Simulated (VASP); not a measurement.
A run of VASP 6.6.1:

File INCAR:

```
SYSTEM = Sc2AlN2
PREC = Accurate
ENCUT = 600
EDIFF = 1E-6
ISMEAR = 0
SIGMA = 0.2
LREAL = .FALSE.
LASPH = .TRUE.
NELM = 120
ALGO = Normal
ISIF = 2
LWAVE = .FALSE.
LCHARG = .FALSE.
GGA = PE
NBANDS = 26
GGA_COMPAT = .FALSE.
```

File KPOINTS:

```
regular mesh
0
G
  5 4 3
  0 0 0
```

File POSCAR:

```
Sc2AlN2
1.0
    4.2783827551      0.9938417126      0.7450533273
   -0.7278955677      3.7995793287     -0.9940427544
   -0.2723022375     -2.8383978189      5.4309028889
Sc Al N
2 1 2
Direct
    0.5000000000      0.0000000000      0.5000000000
    0.5000000000      0.0000000000      0.0000000000
    0.0000000000      0.5000000000      0.0000000000
    0.0000000000      0.0000000000      0.0000000000
    0.5000000000      0.5000000000      0.5000000000
```

Potentials or basis: VASP PAW PBE potentials, release 64 (Sc_sv, Al, N).

Run with:

```sh
$ cat potpaw_PBE.64/Sc_sv/POTCAR potpaw_PBE.64/Al/POTCAR potpaw_PBE.64/N/POTCAR > POTCAR
$ mpirun -np 1 vasp_std > vasp.out
```

Hardware: 1 thread of Intel Xeon 8481C, with other jobs on the host.

Task: Estimate the wall time of this run.

Result: Run time: 99 s on 1 thread of Intel Xeon 8481C (shared host), peak memory 0.27 GiB. Counts: scf iterations 15, k points 31.
